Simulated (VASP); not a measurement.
A run of VASP 6.6.1 is set up as follows.

INCAR

```
SYSTEM = GaN
PREC = Accurate
ENCUT = 520
EDIFF = 1E-6
ISMEAR = 0
SIGMA = 0.02
LREAL = .FALSE.
LASPH = .TRUE.
NELM = 100
ALGO = Normal
ISIF = 2
LWAVE = .FALSE.
LCHARG = .TRUE.
GGA = PE
LELF = .TRUE.
LVHAR = .TRUE.
NBANDS = 26
```

Contents of KPOINTS:

```
regular mesh
0
G
  12 12 6
  0 0 0
```

Contents of POSCAR:

```
GaN
1.0
    3.2380206627      0.0000000000      0.0000000000
   -1.6190103314      2.8042081519      0.0000000000
    0.0000000000      0.0000000000      5.2756059166
Ga N
2 2
Direct
    0.6666666667      0.3333333333      0.4991177970
    0.3333333333      0.6666666667      0.9991177970
    0.6666666667      0.3333333333      0.8758822030
    0.3333333333      0.6666666667      0.3758822030
```

Potentials or basis: VASP PAW PBE potentials, release 64 (Ga_d, N).

Run with:

```console
$ cat potpaw_PBE.64/Ga_d/POTCAR potpaw_PBE.64/N/POTCAR > POTCAR
$ mpirun -np 1 vasp_std > vasp.out
```

(1) Estimate the pressure.

(2) What does it give for the band gap on the k mesh?

## Answers

(1) -2.8 GPa.

(2) 1.59 eV.

Run time: the PBE single point behind this (4 atoms in its input) took 72 s on one MPI rank of Intel Xeon Platinum 8259CL (Skylake/Cascade Lake). The host was shared with other jobs, which can slow a run.
